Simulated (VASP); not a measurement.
Set up this calculation in VASP 6.6.1, as the native input.

- Task: single point
- Functional: PBE
- Potentials or basis: VASP PAW PBE potentials, release 64 (Ni)
- Cutoff: 600 eV
- k mesh: 6 × 6 × 6
- Occupations: fermi-dirac, width 0.1 eV
- Spin: non-collinear spin, typed start, spin-orbit coupling
- Starting moments: [[0.0, 0.0, 0.7]] μB
- Dipole correction: no
- Further INCAR settings: ALGO = Normal; EDIFF = 1e-06; NBANDS = 21

The structure of Ni lies in POSCAR:

```
Ni
1.0
    0.0000000000      1.7620000000      1.7620000000
    1.7620000000      0.0000000000      1.7620000000
    1.7620000000      1.7620000000      0.0000000000
Ni
1
Direct
    0.0000000000      0.0000000000      0.0000000000
```

One way to write it, as run:

INCAR

```
  PREC = Accurate
  ENCUT = 600
  EDIFF = 1E-6
  ISMEAR = -1
  SIGMA = 0.1
  LREAL = F
  LASPH = T
  NELM = 200
  ALGO = Normal
  ISIF = 2
  LWAVE = F
  LCHARG = F
  MAGMOM = 0 0 0.7
  LORBIT = 11
  LSORBIT = T
  GGA_COMPAT = F
  LORBMOM = T
  LMAXMIX = 4
  GGA = PE
  NBANDS = 21
```

KPOINTS

```
Automatic mesh
0
Gamma
  6 6 6
```

Potentials or basis: VASP PAW PBE potentials, release 64 (Ni).

Launch:

```console
$ cat potpaw_PBE.64/Ni/POTCAR > POTCAR
$ mpirun -np 1 vasp_ncl > vasp.out
```

Results of the run:

| Item | Value |
| --- | --- |
| Pressure | -1.3 GPa |
| Net moment | 0.62 μB per cell |
| Valence electrons inside the program's atomic spheres | Ni 9.30 |

Caveat: the k points lie up to 0.51 Å⁻¹ apart.

It took 44 s on 1 thread of Intel Xeon 8481C (shared host), peak memory 0.17 GiB.
